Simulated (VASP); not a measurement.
Write the native input for VASP 6.6.1 that does the following.

| Property | Result |
| --- | --- |
| Task | single point |
| Functional | PBE |
| Potentials or basis | VASP PAW PBE potentials, release 64 (Ge_d, B, C) |
| Cutoff | 600 eV |
| k mesh | 4 × 4 × 4 |
| Occupations | gaussian, width 0.2 eV |
| Spin | no spin polarisation |
| Dipole correction | no |
| Further INCAR settings | ALGO = Normal; EDIFF = 1e-06; NBANDS = 22 |

The structure of GeB2C2 lies in POSCAR:

```
GeB2C2
1.0
    2.7671057279      1.5975892383      2.6117535992
   -2.7671057279      1.5975892383      2.6117535992
    0.0000000000     -3.1951784723      2.6117536019
Ge B C
1 2 2
Direct
    0.8511697558      0.8511697558      0.8511697558
    0.0956331736      0.0956331736      0.0956331736
    0.4513979287      0.4513979287      0.4513979287
    0.2690373998      0.2690373998      0.2690373998
    0.6286387121      0.6286387121      0.6286387121
```

The cell was generated, and may not be a known phase.

These files were run (other wordings do the same):

INCAR

```
SYSTEM = GeB2C2
ALGO     = Normal         ! electronic algorithm
EDIFF    = 1E-6           ! SCF threshold, eV
ENCUT    = 600            ! plane-wave cutoff, eV
GGA      = PE             ! functional
GGA_COMPAT= .False.      
ISIF     = 2              ! what is computed and relaxed
ISMEAR   = 0              ! smearing method
LASPH    = .True.         ! aspherical terms in the spheres
LCHARG   = .False.        ! write CHGCAR
LREAL    = .False.        ! projectors in reciprocal space
LWAVE    = .False.        ! write WAVECAR
NBANDS   = 22             ! bands
NELM     = 120            ! most SCF steps
PREC     = Accurate       ! precision mode
SIGMA    = 0.2            ! smearing width, eV
```

KPOINTS

```
k-points
0
Gamma
  4 4 4
  0 0 0
```

Potentials or basis: VASP PAW PBE potentials, release 64 (Ge_d, B, C).

Command:

```sh
$ cat potpaw_PBE.64/Ge_d/POTCAR potpaw_PBE.64/B/POTCAR potpaw_PBE.64/C/POTCAR > POTCAR
$ mpirun -np 1 vasp_std > vasp.out
```

It gave:

```json
{"Pressure": "0.0 GPa", "Largest force": "0.062 eV/Å", "Band gap on the k mesh": "0.17 eV"}
```

Run time: 36 s on 1 thread of Intel Xeon 8481C, on a shared host, peak memory 0.21 GiB.
